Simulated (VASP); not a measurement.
# In3Se in VASP: further runs

The runs below take In3Se through single point, with PBE.

Program: VASP 6.6.1. These are calculated values, not measurements. Logs are shortened: lines on timing, memory, paths and dates and some standing lists are left out, and cuts for length are marked.

**1. The cell of the first run**

It takes space group Pm-3m (No. 221, cubic). The conventional cell has a = 4.804 Å, b = 4.804 Å, c = 4.804 Å, α = 90.00°, β = 90.00°, γ = 90.00°. In (site symmetry 4/mmm) has 8 In at 3.40 Å and 4 Se at 3.40 Å within 4.5 Å. Within 4.5 Å of Se (site symmetry m-3m) lie 12 In at 3.40 Å.

**2. Single point, PBE**

INCAR reads:

```
PREC = Accurate ; ENCUT = 520
EDIFF = 1E-6 ; ISMEAR = 0
SIGMA = 0.1 ; LREAL = False
LASPH = True ; NELM = 60
ALGO = Normal ; ISIF = 2
LWAVE = False ; LCHARG = False
GGA = PE ; NBANDS = 30
```

KPOINTS reads:

```
Automatic mesh
0
Gamma
  12 12 12
```

POSCAR reads:

```
In3Se
1.0
    4.8037580000      0.0000000000      0.0000000000
    0.0000000000      4.8037580000      0.0000000000
    0.0000000000      0.0000000000      4.8037580000
In Se
3 1
Direct
    0.0000000000      0.5000000000      0.5000000000
    0.5000000000      0.0000000000      0.5000000000
    0.5000000000      0.5000000000      0.0000000000
    0.0000000000      0.0000000000      0.0000000000
```

Potentials or basis: VASP PAW PBE potentials, release 64 (In_d, Se).

Run with:

```sh
cat potpaw_PBE.64/In_d/POTCAR potpaw_PBE.64/Se/POTCAR > POTCAR
mpirun -np 1 vasp_std > vasp.out
```

OUTCAR:

```text
PREC = Accurate
   ENCUT = 520
   EDIFF = 1E-6
   ISMEAR = 0
   LREAL = False
   LASPH = True
   NELM = 60
   ISIF = 2
   GGA = PE

 ion  position               nearest neighbor table
   1  0.000  0.500  0.500-   2 3.40   3 3.40   4 3.40   3 3.40   4 3.40   2 3.40   4 3.40   4 3.40
                             2 3.40   3 3.40   3 3.40   2 3.40
   2  0.500  0.000  0.500-   1 3.40   3 3.40   4 3.40   3 3.40   4 3.40   1 3.40   3 3.40   3 3.40
                             1 3.40   4 3.40   4 3.40   1 3.40
   3  0.500  0.500  0.000-   1 3.40   2 3.40   4 3.40   1 3.40   2 3.40   2 3.40   4 3.40   2 3.40
                             1 3.40   4 3.40   1 3.40   4 3.40
   4  0.000  0.000  0.000-   1 3.40   2 3.40   3 3.40   1 3.40   2 3.40   1 3.40   3 3.40   1 3.40
                             2 3.40   3 3.40   2 3.40   3 3.40

  LATTYP: Found a simple cubic cell.
 ALAT       =     4.8037580000

  Lattice vectors:

 A1 = (   4.8037580000,   0.0000000000,   0.0000000000)
 A2 = (   0.0000000000,   4.8037580000,   0.0000000000)
 A3 = (   0.0000000000,   0.0000000000,   4.8037580000)

Analysis of symmetry for initial positions (statically):
=====================================================================
 Subroutine PRICEL returns:
 Original cell was already a primitive cell.

 Routine SETGRP: Setting up the symmetry group for a
 simple cubic supercell.

 Subroutine GETGRP returns: Found 48 space group operations
 (whereof 48 operations were pure point group operations)
 out of a pool of 48 trial point group operations.

The static configuration has the point symmetry O_h .

Analysis of symmetry for dynamics (positions and initial velocities):
=====================================================================
 Subroutine PRICEL returns:
 Original cell was already a primitive cell.

 Routine SETGRP: Setting up the symmetry group for a
 simple cubic supercell.

 Subroutine GETGRP returns: Found 48 space group operations
 (whereof 48 operations were pure point group operations)
 out of a pool of 48 trial point group operations.

The dynamic configuration has the point symmetry O_h .

 Subroutine INISYM returns: Found 48 space group operations
 (whereof 48 operations are pure point group operations),
 and found     1 'primitive' translations

----------------------------------------------------------------------------------------

                                     Primitive cell

  volume of cell :     110.8520

  direct lattice vectors                    reciprocal lattice vectors
     4.803758000  0.000000000  0.000000000     0.208170353  0.000000000  0.000000000
     0.000000000  4.803758000  0.000000000     0.000000000  0.208170353  0.000000000
     0.000000000  0.000000000  4.803758000     0.000000000  0.000000000  0.208170353

  length of vectors
     4.803758000  4.803758000  4.803758000     0.208170353  0.208170353  0.208170353

  position of ions in fractional coordinates (direct lattice)
     0.000000000  0.500000000  0.500000000
     0.500000000  0.000000000  0.500000000
     0.500000000  0.500000000  0.000000000
     0.000000000  0.000000000  0.000000000

  ion indices of the primitive-cell ions
   primitive index   ion index
                 1           1
                 2           2
                 3           3
                 4           4

----------------------------------------------------------------------------------------

 KPOINTS: Automatic mesh

Automatic generation of k-mesh.
 Grid dimensions read from file:
 generate k-points for:   12   12   12

 Generating k-lattice:

  Cartesian coordinates                     Fractional coordinates (reciprocal lattice)
     0.017347529  0.000000000  0.000000000     0.083333333  0.000000000  0.000000000
     0.000000000  0.017347529  0.000000000     0.000000000  0.083333333  0.000000000
     0.000000000  0.000000000  0.017347529     0.000000000  0.000000000  0.083333333

  Length of vectors
     0.017347529  0.017347529  0.017347529

  Shift w.r.t. Gamma in fractional coordinates (k-lattice)
     0.000000000  0.000000000  0.000000000

 Subroutine IBZKPT returns following result:
 ===========================================

 Found     84 irreducible k-points:

 Following reciprocal coordinates:
            Coordinates               Weight
  0.000000  0.000000  0.000000      1.000000
  0.083333  0.000000  0.000000      6.000000
  0.166667  0.000000  0.000000      6.000000
  0.250000  0.000000  0.000000      6.000000
  0.333333  0.000000  0.000000      6.000000
  0.416667  0.000000  0.000000      6.000000
[... 16 lines left out ...]
  0.333333  0.333333  0.000000     12.000000
  0.416667  0.333333  0.000000     24.000000
 [... further k-points ...]
   k-points           NKPTS =     84   k-points in BZ     NKDIM =     84   number of bands    NBANDS=     30
   number of dos      NEDOS =    301   number of ions     NIONS =      4
   total plane-waves  NPLWV =  46656
   dimension x,y,z NGX =    36 NGY =   36 NGZ =   36
   dimension x,y,z NGXF=    72 NGYF=   72 NGZF=   72
   ions per type =               3   1
   NGX,Y,Z   is equivalent  to a cutoff of  12.46, 12.46, 12.46 a.u.
   NGXF,Y,Z  is equivalent  to a cutoff of  24.92, 24.92, 24.92 a.u.
 SYSTEM =  unknown system
   PREC   = accura    normal or accurate (medium, high low for compatibility)
   ISTART =      0    job   : 0-new  1-cont  2-samecut
   ICHARG =      2    charge: 1-file 2-atom 10-const
   ISPIN  =      1    spin polarized calculation?
   LNONCOLLINEAR =      F non collinear calculations
   LSORBIT =      F    spin-orbit coupling
   LASPH  =      T    aspherical Exc in radial PAW
   ENCUT  =  520.0 eV  38.22 Ry    6.18 a.u.   8.93  8.93  8.93*2*pi/ulx,y,z
   NELM   =     60;   NELMIN=  2; NELMDL= -5     # of ELM steps
   EDIFF  = 0.1E-05   stopping-criterion for ELM
   LREAL  =      F    real-space projection
   EDIFFG = 0.1E-04   stopping-criterion for IOM
   NSW    =      0    number of steps for IOM
   IBRION =     -1    ionic relax: 0-MD 1-quasi-New 2-CG
   NFREE  =      0    steps in history (QN), initial steepest desc. (CG)
   ISIF   =      2    stress and relaxation
   ISYM   =      2    0-nonsym 1-usesym 2-fastsym
   POTIM  = 0.5000    time-step for ionic-motion
   TEBEG  =    0.0;   TEEND  =   0.0 temperature during run
   PSTRESS=    0.0 pullay stress
   NELECT =      45.0000    total number of electrons
   NUPDOWN=      -1.0000    fix difference up-down
   EMIN   =  10.00;   EMAX   =-10.00  energy-range for DOS
   EFERMI =   0.00;   METHOD = LEGACY
   ISMEAR =     0;   SIGMA  =   0.10  broadening in eV -4-tet -1-fermi 0-gaus
   EFERMI_NEDOS =   21; number of points for ismear=-14 and -15
   IALGO  =     38    algorithm
   IMIX   =      4    mixing-type and parameters
     AMIX     =   0.40;   BMIX     =  1.00
     AMIX_MAG =   1.60;   BMIX_MAG =  1.00
  volume/ion in A,a.u.               =      27.71       187.02
  Fermi-wavevector in a.u.,A,eV,Ry     =   1.212173  2.290675 19.991897  1.469363
  Thomas-Fermi vector in A             =   2.347665
   LORBIT       =      0    0 simple, 1 ext, 2 COOP (PROOUT), +10 PAW based schemes
   GGA     = PE    functional components
   LHFCALC =     F    Hartree Fock is set to
   AEXX    =    0.0000 exact exchange contribution
   IVDW    =     0    specifies the selected vdW correction
   LEPSILON=     F    determine dielectric tensor
   LRPA    =     F    only Hartree local field effects (RPA)
 non-spin polarized calculation
 Gauss-broadening in eV      SIGMA  =   0.10
  energy-cutoff  :      520.00
  volume of cell :      110.85
 maximum number of plane-waves:      3016
 NGX is ok and might be reduce to    36
   NGX = 17   NGY = 17   NGZ = 17

 number of electron      45.0000024 magnetization

 Free energy of the ion-electron system (eV)
  ---------------------------------------------------
  ext. energy  EPLUGINS =         0.00000000
  ---------------------------------------------------
  free energy    TOTEN  =       -11.68538932 eV

  energy without entropy =      -11.67872984  energy(sigma->0) =      -11.68205958

 E-fermi :   5.9374     XC(G=0):  -9.7402

 val. band max:        5.9261081360   @ k =   0.5000   0.0833   0.0000
 cond. band min:       5.9665393642   @ k =   0.4167   0.3333   0.0833
 fundamental gap:      0.0404312282
 Fermi energy:         5.9374449395

 k-point     1 :       0.0000    0.0000    0.0000
  band No.  band energies     occupation
      1      -8.8336      2.00000
      2      -8.8309      2.00000
      3      -8.8309      2.00000
      4      -8.8309      2.00000
      5      -8.7130      2.00000
      6      -8.7130      2.00000
[... 22 lines left out ...]
     29      11.2294      0.00000
     30      12.8238      0.00000

 k-point     2 :       0.0833    0.0000    0.0000
  band No.  band energies     occupation
      1      -8.8298      2.00000
      2      -8.8277      2.00000
      3      -8.8247      2.00000
      4      -8.8247      2.00000
      5      -8.7122      2.00000
      6      -8.7089      2.00000
[... 22 lines left out ...]
     29      11.4225      0.00000
     30      12.8628      0.00000

 k-point     3 :       0.1667    0.0000    0.0000
  band No.  band energies     occupation
      1      -8.8267      2.00000
      2      -8.8109      2.00000
      3      -8.8066      2.00000
      4      -8.8066      2.00000
      5      -8.7101      2.00000
      6      -8.6973      2.00000
[... 22 lines left out ...]
     29      11.9036      0.00000
     30      12.9561      0.00000

 k-point     4 :       0.2500    0.0000    0.0000
  band No.  band energies     occupation
      1      -8.8224      2.00000
      2      -8.7852      2.00000
      3      -8.7775      2.00000
      4      -8.7775      2.00000
      5      -8.7069      2.00000
      6      -8.6794      2.00000
[... 616 lines left out ...]
     29       9.9431      0.00000
     30      12.0193      0.00000

 k-point    23 :       0.3333    0.3333    0.0000
  band No.  band energies     occupation
      1      -8.7520      2.00000
      2      -8.7508      2.00000
      3      -8.7051      2.00000
      4      -8.6918      2.00000
      5      -8.6772      2.00000
      6      -8.6473      2.00000
[... 22 lines left out ...]
     29      10.1931      0.00000
     30      10.6699      0.00000

 k-point    24 :       0.4167    0.3333    0.0000
  band No.  band energies     occupation
      1      -8.7392      2.00000
      2      -8.7374      2.00000
      3      -8.7041      2.00000
      4      -8.6757      2.00000
      5      -8.6552      2.00000
      6      -8.6517      2.00000
[... 22 lines left out ...]
     29      10.2373      0.00000
     30      11.5622      0.00000

 [... further k-points ...]
[... 5 lines left out ...]
  --------------------------------------------------------------------------------------
  -------------------------------------------------------------------------------------
  Total       -0.2298313     -0.2298313     -0.2298313     -0.0000000      0.0000000     -0.0000000
  in kB       -3.3218228     -3.3218228     -3.3218228     -0.0000000      0.0000000     -0.0000000
  external PRESSURE =      -3.3218228 kB  Pullay stress =       0.0000000 kB

 VOLUME and BASIS-vectors are now :
 -----------------------------------------------------------------------------
  energy-cutoff  :      520.00
  volume of cell :      110.85
      direct lattice vectors                 reciprocal lattice vectors
     4.803758000  0.000000000  0.000000000     0.208170353  0.000000000  0.000000000
     0.000000000  4.803758000  0.000000000     0.000000000  0.208170353  0.000000000
     0.000000000  0.000000000  4.803758000     0.000000000  0.000000000  0.208170353

 POSITION                                       TOTAL-FORCE (eV/Angst)
 -----------------------------------------------------------------------------------
      0.00000      2.40188      2.40188         0.000000      0.000000      0.000000
      2.40188      0.00000      2.40188         0.000000      0.000000      0.000000
      2.40188      2.40188      0.00000         0.000000      0.000000      0.000000
      0.00000      0.00000      0.00000         0.000000      0.000000      0.000000
 -----------------------------------------------------------------------------------
    total drift:                                0.000000      0.000000      0.000000

  FREE ENERGIE OF THE ION-ELECTRON SYSTEM (eV)
  ---------------------------------------------------
  free  energy   TOTEN  =       -11.6853893230 eV

  energy  without entropy=      -11.6787298450  energy(sigma->0) =      -11.68205958
```

Wall time 96 s (1 thread of Intel Xeon 6975P-C (Granite Rapids), shared host); peak memory 0.36 GiB.

Results:

* Free energy: -11.6854 eV
* Pressure: -0.3 GPa

Caveat: spin-orbit coupling is left out, which moves the levels of the heavy elements.

**3. Single point, PBE (atoms moved at random and the cell strained at random)**

INCAR reads:

```
  PREC = Accurate
  ENCUT = 520
  EDIFF = 1E-7
  ISMEAR = 0
  SIGMA = 0.1
  LREAL = False
  LASPH = True
  NELM = 80
  ALGO = Normal
  ISIF = 2
  LWAVE = False
  LCHARG = True
  GGA = PE
  LELF = True
  LVHAR = True
  NBANDS = 30
```

KPOINTS reads:

```
regular mesh
0
Gamma
  6 6 6
```

POSCAR reads:

```
In3Se
1.0
    4.7937309883     -0.0010392344      0.0035528640
   -0.0010392344      4.8027233654     -0.0167690621
    0.0035528640     -0.0167690621      4.7742928897
In Se
3 1
Direct
   -0.0016971394      0.5059387232      0.4904018631
    0.4916757581     -0.0037270354      0.4923255439
    0.4998088013      0.4980509728     -0.0035194149
   -0.0060098120     -0.0035348163     -0.0103759147
```

Potentials or basis: VASP PAW PBE potentials, release 64 (In_d, Se).

Run with:

```sh
cat potpaw_PBE.64/In_d/POTCAR potpaw_PBE.64/Se/POTCAR > POTCAR
mpirun -np 1 vasp_std > vasp.out
```

OUTCAR:

```text
PREC = Accurate
   ENCUT = 520
   EDIFF = 1E-7
   ISMEAR = 0
   LREAL = False
   LASPH = True
   NELM = 80
   ISIF = 2
   GGA = PE

 ion  position               nearest neighbor table
   1  0.998  0.506  0.490-   2 3.34   4 3.34   3 3.36   3 3.37   4 3.37   2 3.38   3 3.40   2 3.40
                             4 3.41   3 3.41   2 3.45
   2  0.492  0.996  0.492-   1 3.34   3 3.35   4 3.36   1 3.38   4 3.38   4 3.39   3 3.39   3 3.39
                             4 3.40   1 3.40   3 3.41   1 3.45
   3  0.500  0.498  0.996-   2 3.35   1 3.36   1 3.37   4 3.37   4 3.38   2 3.39   2 3.39   1 3.40
                             2 3.41   4 3.41   1 3.41
   4  0.994  0.996  0.990-   1 3.34   2 3.36   3 3.37   1 3.37   3 3.38   2 3.38   2 3.39   2 3.40
                             3 3.41   1 3.41

  LATTYP: Found a triclinic cell.
 ALAT       =     4.7937324175
 B/A-ratio  =     1.4124018315
 C/A-ratio  =     1.7337329872
 COS(alpha) =     0.0002678135
 COS(beta)  =     0.5756845948
 COS(gamma) =     0.7090617031

  Lattice vectors:

 A1 = (  -4.7937309883,   0.0010392344,  -0.0035528640)
 A2 = (  -4.7972838523,   0.0178082965,  -4.7778457537)
 A3 = (  -4.7891388899,  -4.8184531931,   4.7875090878)

Analysis of symmetry for initial positions (statically):
[... 173 lines left out ...]
  free energy    TOTEN  =       -11.68369335 eV

  energy without entropy =      -11.67508106  energy(sigma->0) =      -11.67938720

 E-fermi :   6.1321     XC(G=0):  -9.7770

 val. band max:        5.9883223538   @ k =   0.5000   0.0000  -0.0000
 cond. band min:       6.1408455213   @ k =   0.5000   0.0000   0.1667
 fundamental gap:      0.1525231676
 Fermi energy:         6.1320881418

 k-point     1 :       0.0000    0.0000    0.0000
  band No.  band energies     occupation
      1      -8.7550      2.00000
      2      -8.7539      2.00000
      3      -8.7503      2.00000
      4      -8.7461      2.00000
      5      -8.6348      2.00000
      6      -8.6277      2.00000
[... 781 lines left out ...]
     29      10.8602      0.00000
     30      11.6182      0.00000

 [... further k-points ...]
[... 5 lines left out ...]
  --------------------------------------------------------------------------------------
  -------------------------------------------------------------------------------------
  Total        0.0027777      0.0036163     -0.0067467      0.0110428      0.0198541     -0.0057816
  in kB        0.0404889      0.0527122     -0.0983409      0.1609619      0.2893981     -0.0842738
  external PRESSURE =      -0.0017132 kB  Pullay stress =       0.0000000 kB

 VOLUME and BASIS-vectors are now :
 -----------------------------------------------------------------------------
  energy-cutoff  :      520.00
  volume of cell :      109.92
      direct lattice vectors                 reciprocal lattice vectors
     4.793730988 -0.001039234  0.003552864     0.208605906  0.000044598 -0.000155081
    -0.001039234  4.802723365 -0.016769062     0.000044598  0.208217762  0.000731304
     0.003552864 -0.016769062  4.774292890    -0.000155081  0.000731304  0.209457785

 POSITION                                       TOTAL-FORCE (eV/Angst)
 -----------------------------------------------------------------------------------
      4.78681      2.42062      2.33638        -0.023385     -0.048748      0.030969
      2.35768      4.77606      2.33555         0.023435      0.071502      0.026828
      2.39897      2.37477      4.75091         0.004211     -0.030710     -0.050057
      4.76740      4.76812      4.71158        -0.004261      0.007956     -0.007740
 -----------------------------------------------------------------------------------
    total drift:                                0.000036      0.001066     -0.000335

  FREE ENERGIE OF THE ION-ELECTRON SYSTEM (eV)
  ---------------------------------------------------
  free  energy   TOTEN  =       -11.6836933530 eV

  energy  without entropy=      -11.6750810551  energy(sigma->0) =      -11.67938720
```

OSZICAR:

```text
N       E                     dE             d eps       ncg     rms          rms(c)
DAV:   1     0.408333424116E+03    0.40833E+03   -0.21224E+04  6720   0.187E+03
DAV:   2     0.305621273419E+02   -0.37777E+03   -0.36949E+03  6738   0.452E+02
DAV:   3    -0.101163745920E+02   -0.40679E+02   -0.39375E+02  8434   0.161E+02
DAV:   4    -0.119341943499E+02   -0.18178E+01   -0.18125E+01  7734   0.358E+01
DAV:   5    -0.120098088726E+02   -0.75615E-01   -0.75607E-01  9650   0.648E+00    0.405E+00
DAV:   6    -0.116872394460E+02    0.32257E+00   -0.97420E-01 10296   0.787E+00    0.232E+00
DAV:   7    -0.116874991776E+02   -0.25973E-03   -0.15059E-01  7698   0.181E+00    0.975E-01
DAV:   8    -0.116842140343E+02    0.32851E-02   -0.12884E-02  9626   0.687E-01    0.233E-01
DAV:   9    -0.116836773112E+02    0.53672E-03   -0.39948E-03  9374   0.370E-01    0.105E-01
DAV:  10    -0.116836791274E+02   -0.18162E-05   -0.47543E-04  9098   0.193E-01    0.356E-02
DAV:  11    -0.116836950963E+02   -0.15969E-04   -0.70923E-05  8150   0.472E-02    0.136E-02
DAV:  12    -0.116836939743E+02    0.11219E-05   -0.61886E-06 10426   0.186E-02    0.789E-03
DAV:  13    -0.116836937809E+02    0.19340E-06   -0.23154E-07  5994   0.370E-03    0.516E-03
DAV:  14    -0.116836933577E+02    0.42318E-06   -0.36771E-07  6718   0.382E-03    0.466E-04
DAV:  15    -0.116836933530E+02    0.47612E-08   -0.50061E-08  4554   0.175E-03
   1 F= -.11683693E+02 E0= -.11679387E+02  d E =-.861230E-02
```

Run time: 2.1 min. Hardware: 1 thread of Intel Xeon 6975P-C (Granite Rapids), shared host; peak memory 0.42 GiB.

What came out:

| Property | Result |
| --- | --- |
| Free energy | -11.6837 eV |
| Pressure | 0.0 GPa |
| Largest force | 0.080 eV/Å |

Forces on the atoms (eV/Å):
```
In  -0.023 -0.049  0.031
In   0.023  0.072  0.027
In   0.004 -0.031 -0.050
Se  -0.004  0.008 -0.008
```

Caveat: the cell differs from its parent crystal (atoms moved at random and the cell strained at random); spin-orbit coupling is left out, which moves the levels of the heavy elements.
